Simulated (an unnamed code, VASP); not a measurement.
# MgSn2O3 in VASP and in the unnamed code

Contents of INCAR:

```
  ALGO = Normal
  EDIFF = 1E-6
  ENCUT = 520
  GGA = PE
  ISIF = 2
  ISMEAR = 0
  LASPH = T
  LCHARG = F
  LREAL = F
  LWAVE = F
  NBANDS = 33
  NELM = 60
  PREC = Accurate
  SIGMA = 0.1
```

File KPOINTS:

```
k-points
0
Gamma
  4 4 4
```

POSCAR

```
MgSn2O3
1.0
    4.3126122200      0.0000000000      0.0000000000
    0.0000000000      4.3126122200      0.0000000000
    0.0000000000      0.0000000000      6.1414808200
Mg Sn O
1 2 3
Direct
    0.0000000000      0.0000000000      0.5000000000
    0.0000000000      0.5000000000      0.2679100000
    0.5000000000      0.0000000000      0.7320900000
    0.5000000000      0.5000000000      0.0000000000
    0.0000000000      0.0000000000      0.0000000000
    0.5000000000      0.5000000000      0.5000000000
```

Input for the unnamed code:

```yaml
crystal:
  lattice:
    - [4.31261222, 0.0, 0.0]
    - [0.0, 4.31261222, 0.0]
    - [0.0, 0.0, 6.14148082]
  atoms:
    - { symbol: Mg, position: [0.0, 0.0, 0.5] }
    - { symbol: Sn, position: [0.0, 0.5, 0.26791] }
    - { symbol: Sn, position: [0.5, 0.0, 0.73209] }
    - { symbol: O, position: [0.5, 0.5, 0.0] }
    - { symbol: O, position: [0.0, 0.0, 0.0] }
    - { symbol: O, position: [0.5, 0.5, 0.5] }
basis:
  ecutwfc: 420
kpoints:
  mp_grid: { grid: [4, 4, 4] }
hamiltonian:
  xc: pbe
scf:
  occupations: { method: gaussian, width: 0.1 }
  lower_state_search: "off"
output:
  forces: true
  stress: true
  eigenvalues: true
```

Change from the starting cell: species swapped into the Li3MnAs2 type (P-4m2, No. 115).

Alike in both runs: task single point; functional PBE; k mesh 4 × 4 × 4; occupations gaussian, width 0.1 eV; no spin polarisation.

|  | VASP | unnamed code |
| --- | --- | --- |
| version | VASP 6.6.1 | unnamed code |
| potentials or method | VASP PAW PBE potentials, release 64 (Mg, Sn_d, O) | scalar-relativistic, plane waves, PAW |
| plane-wave cutoff (eV) | 520 | 420 |
| valence electrons in the cell | 48 | 56 |

The unnamed code gave:

| Quantity | Value |
| --- | --- |
| gap on the k mesh at the Fermi level (eV) | none |
| pressure (GPa) | -6.5 |
| traceless stress, the component that is largest in VASP (GPa) | -3.23 |
| rms of the force components (eV/Å) | 1.702 |

Q: Estimate VASP's values.

A: gap on the k mesh at the Fermi level (eV): none; pressure (GPa): -6.6; traceless stress, the component that is largest in VASP (GPa): -3.21; rms of the force components (eV/Å): 1.700.

Atom by atom the forces differ by 0.002 eV/Å (rms over components). A gap of «none» marks a metal or a gap that the smearing closes. The functional is the same, so the differences come from potentials, cutoffs and numerics. VASP's potentials hold 48 valence electrons a cell and the unnamed code's 56, so a difference there can come from the potentials and not from the codes.

The k mesh is coarse, so the values compare programs but aren't converged.

Cost of the runs:

- unnamed code: 6.8 s of wall time on 1 thread of an Arm Neoverse V1, started by `dft run input.yaml --threads 1 --pin off --max-ram 2560MiB --backend cpu --events-out ev --progress --plain --runs-dir out`.

Each time is that of a single run on a host shared with other jobs, which can slow it. A run may also have computed things that aren't shown. The unnamed code was a development build. These times show the scale of the cost.
